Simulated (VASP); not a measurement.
Write the native input for VASP 6.6.1 that does the following.

```
Task                   : single point
Functional             : PBEsol
Potentials or basis    : VASP PAW PBE potentials, release 64 (S, Mo_sv, W_sv)
Cutoff                 : 400 eV
k mesh                 : 12 × 12 × 1
Occupations            : gaussian, width 0.04 eV
Spin                   : no spin polarisation
Dipole correction      : yes
Further INCAR settings : ALGO = Normal; EDIFF = 1e-06; NBANDS = 35; NELMDL = -8
```

The structure of MoWS4 (an interface model) lies in POSCAR:

```
MoWS4
1.0
    3.1712163659      0.0000000000      0.0000000000
   -1.5856081829      2.7463539337      0.0000000000
    0.0000000000      0.0000000000     24.4600000000
S Mo W
4 1 1
Direct
    0.6666666667      0.3333333333      0.3082201427
    0.6666666667      0.3333333333      0.4354843776
    0.3333333333      0.6666666667      0.5638497471
    0.3333333333      0.6666666667      0.6916294740
    0.3333333333      0.6666666667      0.3718365746
    0.6666666667      0.3333333333      0.6277531918
```

The input as run:

INCAR

```
PREC = Accurate ; ENCUT = 400
EDIFF = 1E-6 ; ISMEAR = 0
SIGMA = 0.04 ; LREAL = F
LASPH = T ; NELM = 120
ALGO = Normal ; ISIF = 2
LWAVE = F ; LCHARG = T
LDIPOL = T ; IDIPOL = 3
DIPOL = 0.5 0.5 0.500 ; GGA = PS
LELF = T ; LVHAR = T
LVACPOTAV = T ; NBANDS = 35
GGA_COMPAT = F ; NELMDL = -8
```

KPOINTS

```
regular mesh
0
Gamma
  12 12 1
```

Potentials or basis: VASP PAW PBE potentials, release 64 (S, Mo_sv, W_sv).

Launch:

```bash
$ cat potpaw_PBE.64/S/POTCAR potpaw_PBE.64/Mo_sv/POTCAR potpaw_PBE.64/W_sv/POTCAR > POTCAR
$ mpirun -np 1 vasp_std > vasp.out
```

It gave:

| Quantity | Value |
| --- | --- |
| Largest force | 0.155 eV/Å |
| Band gap on the k mesh | 1.18 eV (least direct gap 1.51 eV) |

Caveat: the PAW data sets were made with another functional, which shifts forces and pressure a little; spin-orbit coupling is left out, which moves the levels of the heavy elements.

It took 5.7 min on 1 thread of Intel Xeon 8259CL (shared host), peak memory 0.34 GiB.
